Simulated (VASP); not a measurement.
# I (Fm-3m) in VASP: a series of runs

I is run at these levels: PBE; tasks: single point, relaxation of cell and atoms.

All numbers are computed with VASP 6.6.1; they aren't measurements. Logs are shortened: lines on timing, memory, paths and dates and some standing lists are left out, and cuts for length are marked.

### 1 The cell of the first run

Symmetry: Fm-3m, No. 225, cubic system. The conventional cell has a = 4.595 Å, b = 4.595 Å, c = 4.595 Å, α = 90.00°, β = 90.00°, γ = 90.00°. I (site symmetry m-3m) has 12 I at 3.25 Å within 4.3 Å.

### 2 Single point, PBE

INCAR

```
SYSTEM = I
  ALGO = Normal
  EDIFF = 1E-6
  ENCUT = 500
  GGA = PE
  GGA_COMPAT = .FALSE.
  ISIF = 2
  ISMEAR = -1
  LASPH = .TRUE.
  LCHARG = .FALSE.
  LREAL = .FALSE.
  LWAVE = .FALSE.
  NBANDS = 10
  NELM = 120
  PREC = Accurate
  SIGMA = 0.08
```

KPOINTS

```
k-points
0
G
  15 15 15
  0 0 0
```

POSCAR

```
I
1.0
    0.0000000000      2.2975855856      2.2975855856
    2.2975855856      0.0000000000      2.2975855856
    2.2975855856      2.2975855856      0.0000000000
I
1
Direct
    0.0000000000      0.0000000000      0.0000000000
```

Potentials or basis: VASP PAW PBE potentials, release 64 (I).

Command:

```bash
cat potpaw_PBE.64/I/POTCAR > POTCAR
mpirun -np 1 vasp_std > vasp.out
```

OUTCAR:

```text
SYSTEM = I
   EDIFF = 1E-6
   ENCUT = 500
   GGA = PE
   ISIF = 2
   ISMEAR = -1
   LASPH = .TRUE.
   LREAL = .FALSE.
   NELM = 120
   PREC = Accurate

 ion  position               nearest neighbor table
   1  0.000  0.000  0.000-

  LATTYP: Found a face centered cubic cell.
 ALAT       =     4.5951711712

  Lattice vectors:

 A1 = (   0.0000000000,   2.2975855856,   2.2975855856)
 A2 = (   2.2975855856,   0.0000000000,   2.2975855856)
 A3 = (   2.2975855856,   2.2975855856,   0.0000000000)

Analysis of symmetry for initial positions (statically):
=====================================================================
 Subroutine PRICEL returns:
 Original cell was already a primitive cell.

 Routine SETGRP: Setting up the symmetry group for a
 face centered cubic supercell.

 Subroutine GETGRP returns: Found 48 space group operations
 (whereof 48 operations were pure point group operations)
 out of a pool of 48 trial point group operations.

The static configuration has the point symmetry O_h .

Analysis of symmetry for dynamics (positions and initial velocities):
=====================================================================
 Subroutine PRICEL returns:
 Original cell was already a primitive cell.

 Routine SETGRP: Setting up the symmetry group for a
 face centered cubic supercell.

 Subroutine GETGRP returns: Found 48 space group operations
 (whereof 48 operations were pure point group operations)
 out of a pool of 48 trial point group operations.

The dynamic configuration has the point symmetry O_h .

 Subroutine INISYM returns: Found 48 space group operations
 (whereof 48 operations are pure point group operations),
 and found     1 'primitive' translations

----------------------------------------------------------------------------------------

                                     Primitive cell

  volume of cell :      24.2574

  direct lattice vectors                    reciprocal lattice vectors
     0.000000000  2.297585586  2.297585586    -0.217619750  0.217619750  0.217619750
     2.297585586  0.000000000  2.297585586     0.217619750 -0.217619750  0.217619750
     2.297585586  2.297585586  0.000000000     0.217619750  0.217619750 -0.217619750

  length of vectors
     3.249276696  3.249276696  3.249276696     0.376928463  0.376928463  0.376928463

  position of ions in fractional coordinates (direct lattice)
     0.000000000  0.000000000  0.000000000

  ion indices of the primitive-cell ions
   primitive index   ion index
                 1           1

----------------------------------------------------------------------------------------

 KPOINTS: k-points

Automatic generation of k-mesh.
 Grid dimensions read from file:
 generate k-points for:   15   15   15

 Generating k-lattice:

  Cartesian coordinates                     Fractional coordinates (reciprocal lattice)
    -0.014507983  0.014507983  0.014507983     0.066666667  0.000000000  0.000000000
     0.014507983 -0.014507983  0.014507983     0.000000000  0.066666667  0.000000000
     0.014507983  0.014507983 -0.014507983     0.000000000  0.000000000  0.066666667

  Length of vectors
     0.025128564  0.025128564  0.025128564

  Shift w.r.t. Gamma in fractional coordinates (k-lattice)
     0.000000000  0.000000000  0.000000000

 Subroutine IBZKPT returns following result:
 ===========================================

 Found    120 irreducible k-points:

 Following reciprocal coordinates:
            Coordinates               Weight
  0.000000  0.000000  0.000000      1.000000
  0.066667  0.000000  0.000000      8.000000
  0.133333  0.000000  0.000000      8.000000
  0.200000  0.000000  0.000000      8.000000
  0.266667  0.000000  0.000000      8.000000
  0.333333  0.000000  0.000000      8.000000
[... 16 lines left out ...]
  0.133333  0.133333  0.000000      6.000000
  0.200000  0.133333  0.000000     24.000000
 [... further k-points ...]
   k-points           NKPTS =    120   k-points in BZ     NKDIM =    120   number of bands    NBANDS=     10
   number of dos      NEDOS =    301   number of ions     NIONS =      1
   total plane-waves  NPLWV =  13824
   dimension x,y,z NGX =    24 NGY =   24 NGZ =   24
   dimension x,y,z NGXF=    48 NGYF=   48 NGZF=   48
   ions per type =               1
   NGX,Y,Z   is equivalent  to a cutoff of  12.28, 12.28, 12.28 a.u.
   NGXF,Y,Z  is equivalent  to a cutoff of  24.56, 24.56, 24.56 a.u.
 SYSTEM =  I
   PREC   = accura    normal or accurate (medium, high low for compatibility)
   ISTART =      0    job   : 0-new  1-cont  2-samecut
   ICHARG =      2    charge: 1-file 2-atom 10-const
   ISPIN  =      1    spin polarized calculation?
   LNONCOLLINEAR =      F non collinear calculations
   LSORBIT =      F    spin-orbit coupling
   LASPH  =      T    aspherical Exc in radial PAW
   ENCUT  =  500.0 eV  36.75 Ry    6.06 a.u.   5.92  5.92  5.92*2*pi/ulx,y,z
   NELM   =    120;   NELMIN=  2; NELMDL= -5     # of ELM steps
   EDIFF  = 0.1E-05   stopping-criterion for ELM
   LREAL  =      F    real-space projection
   EDIFFG = 0.1E-04   stopping-criterion for IOM
   NSW    =      0    number of steps for IOM
   IBRION =     -1    ionic relax: 0-MD 1-quasi-New 2-CG
   NFREE  =      0    steps in history (QN), initial steepest desc. (CG)
   ISIF   =      2    stress and relaxation
   ISYM   =      2    0-nonsym 1-usesym 2-fastsym
   POTIM  = 0.5000    time-step for ionic-motion
   TEBEG  =    0.0;   TEEND  =   0.0 temperature during run
   PSTRESS=    0.0 pullay stress
   NELECT =       7.0000    total number of electrons
   NUPDOWN=      -1.0000    fix difference up-down
   EMIN   =  10.00;   EMAX   =-10.00  energy-range for DOS
   EFERMI =   0.00;   METHOD = LEGACY
   ISMEAR =    -1;   SIGMA  =   0.08  broadening in eV -4-tet -1-fermi 0-gaus
   EFERMI_NEDOS =   21; number of points for ismear=-14 and -15
   IALGO  =     38    algorithm
   IMIX   =      4    mixing-type and parameters
     AMIX     =   0.40;   BMIX     =  1.00
     AMIX_MAG =   1.60;   BMIX_MAG =  1.00
  volume/ion in A,a.u.               =      24.26       163.70
  Fermi-wavevector in a.u.,A,eV,Ry     =   1.081830  2.044363 15.923671  1.170357
  Thomas-Fermi vector in A             =   2.217857
   LORBIT       =      0    0 simple, 1 ext, 2 COOP (PROOUT), +10 PAW based schemes
   GGA     = PE    functional components
   LHFCALC =     F    Hartree Fock is set to
   AEXX    =    0.0000 exact exchange contribution
   IVDW    =     0    specifies the selected vdW correction
   LEPSILON=     F    determine dielectric tensor
   LRPA    =     F    only Hartree local field effects (RPA)
 non-spin polarized calculation
  energy-cutoff  :      500.00
  volume of cell :       24.26
 maximum number of plane-waves:       628
   NGX = 11   NGY = 11   NGZ = 11

 number of electron       7.0000000 magnetization

 Free energy of the ion-electron system (eV)
  ---------------------------------------------------
  ext. energy  EPLUGINS =         0.00000000
  ---------------------------------------------------
  free energy    TOTEN  =        -0.52300839 eV

  energy without entropy =       -0.50602361  energy(sigma->0) =       -0.51451600

 E-fermi :  10.0183     XC(G=0): -10.8520

 val. band max:       10.0150902753   @ k =   0.3333   0.1333   0.0000
 cond. band min:      10.0343660173   @ k =   0.3333   0.1333   0.0000
 fundamental gap:      0.0192757420
 Fermi energy:        10.0182805532

 k-point     1 :       0.0000    0.0000    0.0000
  band No.  band energies     occupation
      1      -6.4869      2.00000
      2      12.0380      0.00000
      3      12.0380      0.00000
      4      12.0380      0.00000
      5      19.5104      0.00000
      6      19.5104      0.00000
      7      19.5104      0.00000
      8      20.1278      0.00000
      9      20.7537      0.00000
     10      24.6913      0.00000

 k-point     2 :       0.0667    0.0000    0.0000
  band No.  band energies     occupation
      1      -6.4028      2.00000
      2      11.3749      0.00000
      3      11.9558      0.00000
      4      11.9558      0.00000
      5      18.8831      0.00000
      6      19.6708      0.00000
      7      19.6708      0.00000
      8      20.5639      0.00000
      9      21.8516      0.00000
     10      23.7398      0.00000

 k-point     3 :       0.1333    0.0000    0.0000
  band No.  band energies     occupation
      1      -6.1532      2.00000
      2       9.8360      1.81408
      3      11.7393      0.00000
      4      11.7393      0.00000
      5      18.1627      0.00000
      6      20.0395      0.00000
      7      20.0395      0.00000
      8      21.5859      0.00000
      9      22.7963      0.00000
     10      22.7963      0.00000

 k-point     4 :       0.2000    0.0000    0.0000
  band No.  band energies     occupation
      1      -5.7463      2.00000
      2       8.0124      2.00000
      3      11.4545      0.00000
      4      11.4545      0.00000
      5      17.6220      0.00000
      6      20.1755      0.00000
      7      20.1755      0.00000
      8      22.4916      0.00000
      9      22.5706      0.00000
     10      22.5706      0.00000
[... 222 lines left out ...]
 k-point    22 :      -0.0667    0.0667    0.0000
  band No.  band energies     occupation
      1      -6.2635      2.00000
      2      10.6702      0.00058
      3      11.3888      0.00000
      4      12.0197      0.00000
      5      18.5317      0.00000
      6      19.7046      0.00000
      7      19.8565      0.00000
      8      21.3365      0.00000
      9      22.5592      0.00000
     10      22.8818      0.00000

 k-point    23 :       0.1333    0.1333    0.0000
  band No.  band energies     occupation
      1      -6.0412      2.00000
      2      10.3768      0.02238
      3      10.9841      0.00001
      4      10.9841      0.00001
      5      17.2296      0.00000
      6      19.8094      0.00000
      7      21.1235      0.00000
      8      21.1235      0.00000
      9      22.6940      0.00000
     10      23.9083      0.00000

 k-point    24 :       0.2000    0.1333    0.0000
  band No.  band energies     occupation
      1      -5.7407      2.00000
      2       9.0873      1.99998
      3      10.5786      0.00181
      4      10.7933      0.00012
      5      16.9350      0.00000
      6      18.9177      0.00000
      7      21.2175      0.00000
      8      21.7244      0.00000
      9      24.0293      0.00000
     10      24.6691      0.00000

 [... further k-points ...]

------------------------ aborting loop because EDIFF is reached ----------------------------------------

  FORCE on cell =-STRESS in cart. coord.  units (eV):
  Direction    XX          YY          ZZ          XY          YZ          ZX
  --------------------------------------------------------------------------------------
  -------------------------------------------------------------------------------------
  Total        3.4614371      3.4614371      3.4614371     -0.0000000     -0.0000000      0.0000000
  in kB      228.6240590    228.6240590    228.6240590     -0.0000000     -0.0000000      0.0000000
  external PRESSURE =     228.6240590 kB  Pullay stress =       0.0000000 kB

 VOLUME and BASIS-vectors are now :
 -----------------------------------------------------------------------------
  energy-cutoff  :      500.00
  volume of cell :       24.26
      direct lattice vectors                 reciprocal lattice vectors
     0.000000000  2.297585586  2.297585586    -0.217619750  0.217619750  0.217619750
     2.297585586  0.000000000  2.297585586     0.217619750 -0.217619750  0.217619750
     2.297585586  2.297585586  0.000000000     0.217619750  0.217619750 -0.217619750

 POSITION                                       TOTAL-FORCE (eV/Angst)
 -----------------------------------------------------------------------------------
      0.00000      0.00000      0.00000         0.000000      0.000000      0.000000
 -----------------------------------------------------------------------------------
    total drift:                                0.000000     -0.000000     -0.000000

  FREE ENERGIE OF THE ION-ELECTRON SYSTEM (eV)
  ---------------------------------------------------
  free  energy   TOTEN  =        -0.5230083900 eV

  energy  without entropy=       -0.5060236055  energy(sigma->0) =       -0.51451600
```

Run time: 20 s. Hardware: 1 thread of Intel Xeon (Emerald Rapids), shared host; peak memory 0.15 GiB.

What came out:

```
Free energy            : -0.5230 eV
Pressure               : 22.9 GPa
Band gap on the k mesh : zero (an odd number of electrons rules out a gap without spin polarisation)
```

Caveat: the cell stands under pressure; spin-orbit coupling is left out, which moves the levels of the heavy elements; an odd number of electrons without spin polarisation forces a metal; a magnetic or distorted state may lie lower.

### 3 Single point, PBE

INCAR

```
  PREC = Accurate
  ENCUT = 500
  EDIFF = 1E-6
  ISMEAR = -1
  SIGMA = 0.08
  LREAL = F
  LASPH = T
  NELM = 120
  ALGO = Normal
  ISIF = 2
  LWAVE = F
  LCHARG = F
  GGA = PE
  NBANDS = 10
  GGA_COMPAT = F
```

KPOINTS

```
regular mesh
0
Gamma
  15 15 15
```

POSCAR is that of step 2.

Potentials or basis: VASP PAW PBE potentials, release 64 (I).

Command:

```bash
cat potpaw_PBE.64/I/POTCAR > POTCAR
mpirun -np 1 vasp_std > vasp.out
```

It took 9.2 s on 1 thread of Intel Xeon 8481C, shared host; peak memory 0.15 GiB.

Results (log left out):

```yaml
Free_energy: -0.5230 eV
Pressure: 22.9 GPa
Band_gap_on_the_k_mesh: zero (an odd number of electrons rules out a gap without spin polarisation)
```

Levels at points of the mesh, in eV from the Fermi level:
| k point | band 1 | band 2 | band 3 | band 4 | band 5 | band 6 | band 7 | band 8 | band 9 |
| --- | --- | --- | --- | --- | --- | --- | --- | --- | --- |
| (0.00, 0.00, 0.00) | -16.51 | 2.02 | 2.02 | 2.02 | 9.49 | 9.49 | 9.49 | 10.11 | 10.74 |

Caveat: the cell stands under pressure; spin-orbit coupling is left out, which moves the levels of the heavy elements; an odd number of electrons without spin polarisation forces a metal; a magnetic or distorted state may lie lower.

### 4 Relaxation of cell and atoms, PBE

This run uses another cell than the first one, of 34.00 Å³/atom.

INCAR

```
SYSTEM = I
PREC = Accurate ; ENCUT = 500
EDIFF = 1E-7 ; ISMEAR = -1
SIGMA = 0.08 ; LREAL = .FALSE.
LASPH = .TRUE. ; NELM = 120
ALGO = Normal ; ISIF = 3
LWAVE = .FALSE. ; LCHARG = .FALSE.
GGA = PE ; IBRION = 2
NSW = 60 ; EDIFFG = -0.005
GGA_COMPAT = .FALSE. ; NELMIN = 4
```

KPOINTS

```
regular mesh
0
G
  13 13 13
  0 0 0
```

POSCAR

```
I
1.0
    0.0000000000      2.5712815907      2.5712815907
    2.5712815907      0.0000000000      2.5712815907
    2.5712815907      2.5712815907      0.0000000000
I
1
Direct
    0.0000000000      0.0000000000      0.0000000000
```

Command:

```bash
cat potpaw_PBE.64/I/POTCAR > POTCAR
mpirun -np 1 vasp_std > vasp.out
```

Run time: 32 s. Hardware: 1 thread of Intel Xeon (Emerald Rapids), shared host; peak memory 0.17 GiB.

It converged, with:

| Quantity | Value |
| --- | --- |
| Free energy | -1.0549 eV |
| Relaxed volume | 35.18 Å³/atom |
| Relaxed cell | a = 3.678 Å, b = 3.678 Å, c = 3.678 Å, α = 60.00°, β = 60.00°, γ = 60.00° |
| Space group after relaxing (to 0.1 Å) | Fm-3m (No. 225) |
| Energy gained by relaxing | 3.0 meV/atom |
| Ionic steps | 3 |
| Pressure after relaxing | 0.0 GPa |
| Band gap on the k mesh | zero (an odd number of electrons rules out a gap without spin polarisation) |

Step by step:
```tsv
step	energy change (eV)	largest force (eV/Å)	pressure (GPa)	volume (Å³)
1	0.0000	0.0000	0.85	34.00
2	-0.0028	0.0000	0.18	34.90
3	-0.0030	0.0000	-0.01	35.18
```

Final structure:
```
I
1.0
     0.00000    2.60081    2.60081
     2.60081    0.00000    2.60081
     2.60081    2.60081    0.00000
I
1
Cartesian
  0.0000 0.0000 0.0000
```

Levels at points of the mesh, in eV from the Fermi level:
```tsv
k point	band 1	band 2	band 3	band 4	band 5	band 6	band 7
(0.00, 0.00, 0.00)	-13.38	0.99	0.99	0.99	7.15	9.65	9.65
```

Caveat: spin-orbit coupling is left out, which moves the levels of the heavy elements; an odd number of electrons without spin polarisation forces a metal; a magnetic or distorted state may lie lower.

The gap in the log of VASP goes by the Fermi energy; the results here count the filled bands.